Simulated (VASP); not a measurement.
Wanted: the native input for a VASP 6.6.1 run.

```yaml
Task: single point
Functional: PBE
Potentials_or_basis: VASP PAW PBE potentials, release 64 (Al, Mg)
Cutoff: 520 eV
k_mesh: 12 × 12 × 1
Occupations: fermi-dirac, width 0.05 eV
Spin: no spin polarisation
Dipole_correction: yes
Further_INCAR_settings: ALGO = Normal; EDIFF = 1e-06; NBANDS = 10; NELMDL = -8
```

The structure of Mg2Al lies in POSCAR:

```
Mg2Al
1.0
    3.1998719896      0.0000000000      0.0000000000
   -1.5999359948      2.7711704319      0.0000000000
    0.0000000000      0.0000000000     21.1784000000
Al Mg
1 2
Direct
    0.0000000000      0.0000000000      0.3757056535
    0.3333333333      0.6666666667      0.5000000010
    0.0000000000      0.0000000000      0.6242943455
```

These files were run (other wordings do the same):

INCAR

```
SYSTEM = Mg2Al
PREC = Accurate ; ENCUT = 520
EDIFF = 1E-6 ; ISMEAR = -1
SIGMA = 0.05 ; LREAL = .False.
LASPH = .True. ; NELM = 120
ALGO = Normal ; ISIF = 2
LWAVE = .False. ; LCHARG = .True.
LDIPOL = .True. ; IDIPOL = 3
DIPOL = 0.5 0.5 0.500 ; GGA = PE
LELF = .True. ; LVHAR = .True.
LVACPOTAV = .True. ; NBANDS = 10
GGA_COMPAT = .False. ; NELMDL = -8
```

KPOINTS

```
regular mesh
0
Gamma
  12 12 1
  0 0 0
```

Potentials or basis: VASP PAW PBE potentials, release 64 (Al, Mg).

Command:

```bash
$ cat potpaw_PBE.64/Al/POTCAR potpaw_PBE.64/Mg/POTCAR > POTCAR
$ mpirun -np 1 vasp_std > vasp.out
```

It gave:

```json
{"Largest force": "0.251 eV/Å", "Band gap on the k mesh": "zero (an odd number of electrons rules out a gap without spin polarisation)"}
```

It took 61 s on 1 thread of Intel Xeon 8481C, on a shared host, peak memory 0.29 GiB.
